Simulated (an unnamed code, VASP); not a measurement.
**IrO in VASP and in the unnamed code**

INCAR

```
SYSTEM = IrO
  PREC = Accurate
  ENCUT = 600
  EDIFF = 1E-6
  ISMEAR = 0
  SIGMA = 0.1
  LREAL = .False.
  LASPH = .True.
  NELM = 80
  ALGO = Normal
  ISIF = 3
  LWAVE = .False.
  LCHARG = .False.
  GGA = PE
  IBRION = 2
  NSW = 100
  EDIFFG = -0.01
```

KPOINTS

```
Automatic mesh
0
Gamma
  18 18 8
  0 0 0
```

File POSCAR:

```
IrO
1.0
    3.1947034775      0.0000000000      0.0000000000
   -1.5973517388      2.7666943691      0.0000000000
    0.0000000000      0.0000000000      5.4137025301
Ir O
2 2
Direct
    0.0000000000      0.0000000000      0.0000000000
    0.0000000000      0.0000000000      0.5000000000
    0.3333333333      0.6666666667      0.2500000000
    0.6666666667      0.3333333333      0.7500000000
```

Input for the unnamed code:

```yaml
crystal:
  lattice:
    - [3.1947034775, 0.0, 0.0]
    - [-1.5973517388, 2.7666943691, 0.0]
    - [0.0, 0.0, 5.4137025301]
  atoms:
    - { symbol: Ir, position: [0.0, 0.0, 0.0] }
    - { symbol: Ir, position: [0.0, 0.0, 0.5] }
    - { symbol: O, position: [0.3333333333, 0.6666666667, 0.25] }
    - { symbol: O, position: [0.6666666667, 0.3333333333, 0.75] }
basis:
  ecutwfc: 420
kpoints:
  mp_grid: { grid: [18, 18, 8] }
hamiltonian:
  xc: pbe
scf:
  occupations: { method: gaussian, width: 0.1 }
output:
  forces: true
  stress: true
  eigenvalues: true
relax:
  adjacent_minimum: "off"
  f_tol: 0.01
  max_steps: 80
  cell: { stress_tol: 0.05 }
```

Alike in both runs: task relaxation of cell and atoms; functional PBE; k mesh 18 × 18 × 8; occupations gaussian, width 0.1 eV; no spin polarisation.

```csv
,VASP,unnamed code
version,VASP 6.6.1,unnamed code
potentials or method,"VASP PAW PBE potentials, release 64 (Ir, O)","scalar-relativistic, plane waves, PAW"
plane-wave cutoff (eV),600,420
valence electrons in the cell,30,46
```

The unnamed code gave:

```
gap on the k mesh at the Fermi level, each at its own relaxed structure (eV)  : none
relaxed volume (Å³/atom)                                                      : 12.01
relaxed length of the cell vector where the two differ most in proportion (Å) : 5.339
```

Question: Estimate VASP's values.

Answer: gap on the k mesh at the Fermi level, each at its own relaxed structure (eV): none; relaxed volume (Å³/atom): 12.02; relaxed length of the cell vector where the two differ most in proportion (Å): 5.350.

A gap of «none» marks a metal or a gap that the smearing closes. VASP's potentials hold 30 valence electrons a cell and the unnamed code's 46, so a difference there can come from the potentials and not from the codes.

Spin-orbit coupling is off throughout.

Run times:

- unnamed code: 35 s of wall time on 1 thread of an Intel Xeon 6975P-C (Granite Rapids), started by `dft run input.yaml --threads 1 --pin off --max-ram 2560MiB --backend cpu --events-out ev --progress --plain --runs-dir out`.

Each run was timed once on a host shared with other jobs, which can slow it. The unnamed code's time covers its whole relaxation, of 6 steps. The unnamed code was a development build. These times show the scale of the cost.
